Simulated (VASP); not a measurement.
Set up this calculation in VASP 6.6.1, as the native input.

```yaml
Task: relaxation of cell and atoms
Functional: PBE
Potentials_or_basis: VASP PAW PBE potentials, release 64 (Nb_sv, N)
Cutoff: 600 eV
k_mesh: 10 × 10 × 10
Occupations: methfessel-paxton, width 0.0126 eV
Spin: no spin polarisation
Dipole_correction: no
Further_INCAR_settings: ALGO = Normal; EDIFF = 1e-07; IBRION = 2; EDIFFG = -0.03; NSW = 80; ISIF = 3
```

The structure of NbN lies in POSCAR:

```
NbN
1.0
    0.0000000000      2.2354320000      2.2354320000
    2.2354320000      0.0000000000      2.2354320000
    2.2354320000      2.2354320000      0.0000000000
Nb N
1 1
Direct
    0.0000000000      0.0000000000      0.0000000000
    0.5000000000      0.5000000000      0.5000000000
```

The input as run:

INCAR

```
  PREC = Accurate
  ENCUT = 600
  EDIFF = 1E-7
  ISMEAR = 1
  SIGMA = 0.0126
  LREAL = F
  LASPH = T
  NELM = 120
  ALGO = Normal
  ISIF = 3
  LWAVE = F
  LCHARG = F
  GGA = PE
  IBRION = 2
  NSW = 80
  EDIFFG = -0.03
  GGA_COMPAT = F
  NELMIN = 4
```

KPOINTS

```
regular mesh
0
Gamma
  10 10 10
```

Potentials or basis: VASP PAW PBE potentials, release 64 (Nb_sv, N).

Launch:

```sh
$ cat potpaw_PBE.64/Nb_sv/POTCAR potpaw_PBE.64/N/POTCAR > POTCAR
$ mpirun -np 1 vasp_std > vasp.out
```

Results of the run:

| Property | Result |
| --- | --- |
| Relaxed volume | 10.79 Å³/atom |
| Relaxed cell | a = 3.125 Å, b = 3.125 Å, c = 3.125 Å, α = 60.00°, β = 60.00°, γ = 60.00° |
| Space group after relaxing (to 0.1 Å) | Fm-3m (No. 225) |
| Energy gained by relaxing | 12.8 meV/atom |
| Ionic steps | 3 |
| Pressure after relaxing | -0.2 GPa |

Caveat: the highest band is partly filled, so the run has too few bands.

It took 60 s on 1 thread of AMD EPYC 7R13 Processor (Zen 3), with other jobs on the host, peak memory 0.15 GiB.
